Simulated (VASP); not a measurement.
Set up this calculation in VASP 6.6.1, as the native input.

```
Task                   : single point
Functional             : PBE
Potentials or basis    : VASP PAW PBE potentials, release 64 (In_d, Sb)
Cutoff                 : 520 eV
k mesh                 : 12 × 12 × 12
Occupations            : gaussian, width 0.15 eV
Spin                   : no spin polarisation
Dipole correction      : no
Further INCAR settings : ALGO = Normal; EDIFF = 1e-06; NBANDS = 16
```

The structure of InSb lies in POSCAR:

```
InSb
1.0
    0.0000000000      3.3686640000      3.1095360000
    3.3686640000      0.0000000000      3.1095360000
    3.3686640000      3.3686640000      0.0000000000
In Sb
1 1
Direct
    0.0000000000      0.0000000000      0.0000000000
    0.7500000000      0.7500000000      0.7500000000
```

This cell differs from its parent crystal: strain +0.040 along x and y, -0.040 along z.

One way to write it, as run:

INCAR

```
SYSTEM = InSb
  PREC = Accurate
  ENCUT = 520
  EDIFF = 1E-6
  ISMEAR = 0
  SIGMA = 0.15
  LREAL = .False.
  LASPH = .True.
  NELM = 60
  ALGO = Normal
  ISIF = 2
  LWAVE = .False.
  LCHARG = .True.
  GGA = PE
  LELF = .True.
  LVHAR = .True.
  NBANDS = 16
```

KPOINTS

```
regular mesh
0
Gamma
  12 12 12
  0 0 0
```

Potentials or basis: VASP PAW PBE potentials, release 64 (In_d, Sb).

The run is started by

```console
$ cat potpaw_PBE.64/In_d/POTCAR potpaw_PBE.64/Sb/POTCAR > POTCAR
$ mpirun -np 1 vasp_std > vasp.out
```

It gave:

```yaml
Pressure: 1.3 GPa
Band_gap_on_the_k_mesh: 0.20 eV (least direct gap 0.34 eV)
```

Caveat: the cell differs from its parent crystal (strain +0.040 along x and y, -0.040 along z); semilocal functionals underestimate gaps, and a narrow one can read as zero; spin-orbit coupling is left out, which moves the levels of the heavy elements.

Run time: 120 s on 1 thread of Intel(R) Xeon(R) Platinum 8259CL CPU @ 2.50GHz (Skylake/Cascade Lake) (shared host), peak memory 0.34 GiB.
